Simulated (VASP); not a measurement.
# Bi (P4_2/mnm) in VASP: relaxation of cell and atoms with PBE

Aim: the relaxation of cell and atoms of Bi with PBE.

All numbers are computed with VASP 6.6.1; they aren't measurements. Logs are shortened: lines on timing, memory, paths and dates and some standing lists are left out, and cuts for length are marked.

## 1. The cell of the first run

The typed cell holds 4 atoms: a = 4.996 Å, b = 4.996 Å, c = 5.049 Å, α = 90.00°, β = 90.00°, γ = 90.00°.

This isn't the form of Bi at room conditions, which is rhombohedral.

## 2. Relaxation of cell and atoms, PBE

Input file INCAR:

```
SYSTEM = Bi
PREC     = Accurate       ! precision mode
ENCUT    = 600            ! plane-wave cutoff, eV
EDIFF    = 1E-7           ! SCF threshold, eV
ISMEAR   = 0              ! smearing method
SIGMA    = 0.1            ! smearing width, eV
LREAL    = .FALSE.        ! projectors in reciprocal space
LASPH    = .TRUE.         ! aspherical terms in the spheres
NELM     = 60             ! most SCF steps
ALGO     = Fast           ! electronic algorithm
ISIF     = 3              ! what is computed and relaxed
LWAVE    = .FALSE.        ! write WAVECAR
LCHARG   = .FALSE.        ! write CHGCAR
GGA      = PE             ! functional
IBRION   = 2              ! ionic algorithm
NSW      = 80             ! ionic steps
EDIFFG   = -0.01          ! ionic threshold
```

Input file KPOINTS:

```
Automatic mesh
0
G
  8 8 8
  0 0 0
```

Input file POSCAR:

```
Bi
1.0
    4.9962352066      0.0000000000      0.0000000000
    0.0000000000      4.9962352066      0.0000000000
    0.0000000000      0.0000000000      5.0491337766
Bi
4
Direct
    0.7499032017      0.7499032017      0.0000000000
    0.7500967983      0.2499032017      0.5000000000
    0.2500967983      0.2500967983      0.0000000000
    0.2499032017      0.7500967983      0.5000000000
```

Potentials or basis: VASP PAW PBE potentials, release 64 (Bi_d).

Command:

```console
> cat potpaw_PBE.64/Bi_d/POTCAR > POTCAR
> mpirun -np 1 vasp_std > vasp.out
```

OUTCAR:

```text
SYSTEM = Bi
   PREC = Accurate
   ENCUT = 600
   EDIFF = 1E-7
   ISMEAR = 0
   LREAL = .FALSE.
   LASPH = .TRUE.
   NELM = 60
   ISIF = 3
   GGA = PE
   IBRION = 2
   NSW = 80
   EDIFFG = -0.01

 ion  position               nearest neighbor table
   1  0.750  0.750  0.000-   3 3.53   3 3.53   3 3.53   3 3.53   2 3.55   4 3.55   2 3.55   4 3.55
                             2 3.55   2 3.55   4 3.55   4 3.55
   2  0.750  0.250  0.500-   4 3.53   4 3.53   4 3.53   4 3.53   1 3.55   3 3.55   1 3.55   1 3.55
                             3 3.55   3 3.55   1 3.55   3 3.55
   3  0.250  0.250  0.000-   1 3.53   1 3.53   1 3.53   1 3.53   4 3.55   2 3.55   4 3.55   4 3.55
                             4 3.55   2 3.55   2 3.55   2 3.55
   4  0.250  0.750  0.500-   2 3.53   2 3.53   2 3.53   2 3.53   3 3.55   1 3.55   3 3.55   1 3.55
                             3 3.55   3 3.55   1 3.55   1 3.55

  LATTYP: Found a simple tetragonal cell.
 ALAT       =     4.9962352066
 C/A-ratio  =     1.0105876861

  Lattice vectors:

 A1 = (   4.9962352066,   0.0000000000,   0.0000000000)
 A2 = (   0.0000000000,   4.9962352066,   0.0000000000)
 A3 = (   0.0000000000,   0.0000000000,   5.0491337766)

Analysis of symmetry for initial positions (statically):
=====================================================================
 Subroutine PRICEL returns:
 Original cell was already a primitive cell.

 Routine SETGRP: Setting up the symmetry group for a
 simple tetragonal supercell.

 Subroutine GETGRP returns: Found 16 space group operations
 (whereof  8 operations were pure point group operations)
 out of a pool of 16 trial point group operations.

The static configuration has the point symmetry D_2h.
 The point group associated with its full space group is D_4h.

Analysis of symmetry for dynamics (positions and initial velocities):
=====================================================================
 Subroutine PRICEL returns:
 Original cell was already a primitive cell.

 Routine SETGRP: Setting up the symmetry group for a
 simple tetragonal supercell.

 Subroutine GETGRP returns: Found 16 space group operations
 (whereof  8 operations were pure point group operations)
 out of a pool of 16 trial point group operations.

The dynamic configuration has the point symmetry D_2h.
 The point group associated with its full space group is D_4h.

 Subroutine INISYM returns: Found 16 space group operations
 (whereof  8 operations are pure point group operations),
 and found     1 'primitive' translations

----------------------------------------------------------------------------------------

                                     Primitive cell

  volume of cell :     126.0383

  direct lattice vectors                    reciprocal lattice vectors
     4.996235207  0.000000000  0.000000000     0.200150705  0.000000000  0.000000000
     0.000000000  4.996235207  0.000000000     0.000000000  0.200150705  0.000000000
     0.000000000  0.000000000  5.049133777     0.000000000  0.000000000  0.198053774

  length of vectors
     4.996235207  4.996235207  5.049133777     0.200150705  0.200150705  0.198053774

  position of ions in fractional coordinates (direct lattice)
     0.749903202  0.749903202  0.000000000
     0.750096798  0.249903202  0.500000000
     0.250096798  0.250096798  0.000000000
     0.249903202  0.750096798  0.500000000

  ion indices of the primitive-cell ions
   primitive index   ion index
                 1           1
                 2           2
                 3           3
                 4           4

----------------------------------------------------------------------------------------

 KPOINTS: Automatic mesh

Automatic generation of k-mesh.
 Grid dimensions read from file:
 generate k-points for:    8    8    8

 Generating k-lattice:

  Cartesian coordinates                     Fractional coordinates (reciprocal lattice)
     0.025018838  0.000000000  0.000000000     0.125000000  0.000000000  0.000000000
     0.000000000  0.025018838  0.000000000     0.000000000  0.125000000  0.000000000
     0.000000000  0.000000000  0.024756722     0.000000000  0.000000000  0.125000000

  Length of vectors
     0.025018838  0.025018838  0.024756722

  Shift w.r.t. Gamma in fractional coordinates (k-lattice)
     0.000000000  0.000000000  0.000000000

 Subroutine IBZKPT returns following result:
 ===========================================

 Found     75 irreducible k-points:

 Following reciprocal coordinates:
            Coordinates               Weight
  0.000000  0.000000  0.000000      1.000000
  0.125000  0.000000  0.000000      4.000000
  0.250000  0.000000  0.000000      4.000000
  0.375000  0.000000  0.000000      4.000000
  0.500000  0.000000  0.000000      2.000000
  0.125000  0.125000  0.000000      4.000000
[... 16 lines left out ...]
  0.375000  0.125000  0.125000     16.000000
  0.500000  0.125000  0.125000      8.000000
 [... further k-points ...]
   k-points           NKPTS =     75   k-points in BZ     NKDIM =     75   number of bands    NBANDS=     36
   number of dos      NEDOS =    301   number of ions     NIONS =      4
   total plane-waves  NPLWV =  64000
   dimension x,y,z NGX =    40 NGY =   40 NGZ =   40
   dimension x,y,z NGXF=    80 NGYF=   80 NGZF=   80
   ions per type =               4
   NGX,Y,Z   is equivalent  to a cutoff of  13.31, 13.31, 13.17 a.u.
   NGXF,Y,Z  is equivalent  to a cutoff of  26.62, 26.62, 26.34 a.u.
 SYSTEM =  Bi
   PREC   = accura    normal or accurate (medium, high low for compatibility)
   ISTART =      0    job   : 0-new  1-cont  2-samecut
   ICHARG =      2    charge: 1-file 2-atom 10-const
   ISPIN  =      1    spin polarized calculation?
   LNONCOLLINEAR =      F non collinear calculations
   LSORBIT =      F    spin-orbit coupling
   LASPH  =      T    aspherical Exc in radial PAW
   ENCUT  =  600.0 eV  44.10 Ry    6.64 a.u.   9.98  9.98 10.08*2*pi/ulx,y,z
   NELM   =     60;   NELMIN=  2; NELMDL= -5     # of ELM steps
   EDIFF  = 0.1E-06   stopping-criterion for ELM
   LREAL  =      F    real-space projection
   EDIFFG = -.1E-01   stopping-criterion for IOM
   NSW    =     80    number of steps for IOM
   IBRION =      2    ionic relax: 0-MD 1-quasi-New 2-CG
   NFREE  =      1    steps in history (QN), initial steepest desc. (CG)
   ISIF   =      3    stress and relaxation
   ISYM   =      2    0-nonsym 1-usesym 2-fastsym
   POTIM  = 0.5000    time-step for ionic-motion
   TEBEG  =    0.0;   TEEND  =   0.0 temperature during run
   PSTRESS=    0.0 pullay stress
   NELECT =      60.0000    total number of electrons
   NUPDOWN=      -1.0000    fix difference up-down
   EMIN   =  10.00;   EMAX   =-10.00  energy-range for DOS
   EFERMI =   0.00;   METHOD = LEGACY
   ISMEAR =     0;   SIGMA  =   0.10  broadening in eV -4-tet -1-fermi 0-gaus
   EFERMI_NEDOS =   21; number of points for ismear=-14 and -15
   IALGO  =     68    algorithm
   IMIX   =      4    mixing-type and parameters
     AMIX     =   0.40;   BMIX     =  1.00
     AMIX_MAG =   1.60;   BMIX_MAG =  1.00
  volume/ion in A,a.u.               =      31.51       212.64
  Fermi-wavevector in a.u.,A,eV,Ry     =   1.278275  2.415590 22.231750  1.633988
  Thomas-Fermi vector in A             =   2.410827
   LORBIT       =      0    0 simple, 1 ext, 2 COOP (PROOUT), +10 PAW based schemes
   GGA     = PE    functional components
   LHFCALC =     F    Hartree Fock is set to
   AEXX    =    0.0000 exact exchange contribution
   IVDW    =     0    specifies the selected vdW correction
   LEPSILON=     F    determine dielectric tensor
   LRPA    =     F    only Hartree local field effects (RPA)
 conjugate gradient relaxation of ions
 non-spin polarized calculation
 RMM-DIIS sequential band-by-band and
 Gauss-broadening in eV      SIGMA  =   0.10
  energy-cutoff  :      600.00
  volume of cell :      126.04
 maximum number of plane-waves:      4260
 NGX is ok and might be reduce to    40
   NGX = 19   NGY = 19   NGZ = 21

--------------------------------------- Ionic step        1  -------------------------------------------

 number of electron      60.0000027 magnetization

 Free energy of the ion-electron system (eV)
  ---------------------------------------------------
  ext. energy  EPLUGINS =         0.00000000
  ---------------------------------------------------
  free energy    TOTEN  =       -14.82986748 eV

  energy without entropy =      -14.81225894  energy(sigma->0) =      -14.82106321

------------------------ aborting loop because EDIFF is reached ----------------------------------------

  FORCE on cell =-STRESS in cart. coord.  units (eV):
  Direction    XX          YY          ZZ          XY          YZ          ZX
  --------------------------------------------------------------------------------------
  -------------------------------------------------------------------------------------
  Total        0.2367645      0.2367645      0.5265906     -0.0000000      0.0000000      0.0000000
  in kB        3.0097097      3.0097097      6.6939289     -0.0000000      0.0000000      0.0000000
  external PRESSURE =       4.2377828 kB  Pullay stress =       0.0000000 kB
[... 95 lines left out ...]
  FREE ENERGIE OF THE ION-ELECTRON SYSTEM (eV)
  ---------------------------------------------------
  free  energy   TOTEN  =       -14.8317189476 eV

  energy  without entropy=      -14.8142204719  energy(sigma->0) =      -14.82296971

[... ionic steps 4 to 7 ...]

--------------------------------------- Ionic step        8  -------------------------------------------

 number of electron      59.9999984 magnetization

------------------------ aborting loop because EDIFF is reached ----------------------------------------
[... 71 lines left out ...]
--------------------------------------- Ionic step       10  -------------------------------------------

 number of electron      59.9999982 magnetization

 Free energy of the ion-electron system (eV)
  ---------------------------------------------------
  ext. energy  EPLUGINS =         0.00000000
  ---------------------------------------------------
  free energy    TOTEN  =       -14.83805578 eV

  energy without entropy =      -14.82475828  energy(sigma->0) =      -14.83140703

 E-fermi :   7.7333     XC(G=0): -10.1997

 val. band max:        7.7329061850   @ k =   0.1250   0.0000   0.3750
 cond. band min:       7.7674384614   @ k =   0.0000   0.0000   0.0000
 fundamental gap:      0.0345322763
 Fermi energy:         7.7332544088

 k-point     1 :       0.0000    0.0000    0.0000
  band No.  band energies     occupation
      1     -15.4103      2.00000
      2     -15.4038      2.00000
      3     -15.4038      2.00000
      4     -15.3603      2.00000
      5     -15.3510      2.00000
      6     -15.3510      2.00000
[... 925 lines left out ...]
     35       9.7808      0.00000
     36       9.7808      0.00000

 [... further k-points ...]

------------------------ aborting loop because EDIFF is reached ----------------------------------------

  FORCE on cell =-STRESS in cart. coord.  units (eV):
  Direction    XX          YY          ZZ          XY          YZ          ZX
  --------------------------------------------------------------------------------------
  -------------------------------------------------------------------------------------
  Total        0.0009611      0.0009611     -0.0150322      0.0000000      0.0000000      0.0000000
  in kB        0.0121233      0.0121233     -0.1896165      0.0000000      0.0000000      0.0000000
  external PRESSURE =      -0.0551233 kB  Pullay stress =       0.0000000 kB
[... 19 lines left out ...]
  FREE ENERGIE OF THE ION-ELECTRON SYSTEM (eV)
  ---------------------------------------------------
  free  energy   TOTEN  =       -14.8380557792 eV

  energy  without entropy=      -14.8247582789  energy(sigma->0) =      -14.83140703

 reached required accuracy - stopping structural energy minimisation
```

Run time: 59 min. Hardware: 1 thread of Intel Xeon 8259CL, shared host; peak memory 0.46 GiB.

What came out:

```yaml
Free_energy: -14.8381 eV
Relaxed_volume: 31.75 Å³/atom
Relaxed_cell: a = 4.945 Å, b = 4.945 Å, c = 5.194 Å, α = 90.00°, β = 90.00°, γ = 90.00°
Space_group_after_relaxing_to_0.1_Å: I4/mmm (No. 139)
Energy_gained_by_relaxing: 2.0 meV/atom
Ionic_steps: 10
Pressure_after_relaxing: 0.0 GPa
Band_gap_on_the_k_mesh: zero (bands 30 and 31 overlap by 4.10 eV)
```

Step by step:
```
step  energy change (eV)  largest force (eV/Å)  pressure (GPa)  volume (Å³)
   1              0.0000                0.0001            0.42       126.04
   2             -0.0017                0.0000           -0.20       127.56
   3             -0.0019                0.0000           -0.07       127.25
   4             -0.0028                0.0000           -0.09       127.27
   5             -0.0059                0.0001           -0.13       127.33
   6             -0.0076                0.0000           -0.14       127.40
   7             -0.0080                0.0001           -0.14       127.38
   8             -0.0080                0.0000           -0.15       127.38
   9             -0.0071                0.0001            0.37       126.14
  10             -0.0082                0.0001           -0.01       127.02
```

Final structure:
```yaml
crystal:
  lattice:
    - [4.94536, 0.00000, 0.00000]
    - [0.00000, 4.94536, 0.00000]
    - [0.00000, 0.00000, 5.19351]
  atoms:
    - { symbol: Bi, position: [0.74991, 0.74991, 0.00000] }
    - { symbol: Bi, position: [0.75009, 0.24991, 0.50000] }
    - { symbol: Bi, position: [0.25009, 0.25009, 0.00000] }
    - { symbol: Bi, position: [0.24991, 0.75009, 0.50000] }
```

Caveat: spin-orbit coupling is left out, which moves the levels of the heavy elements.
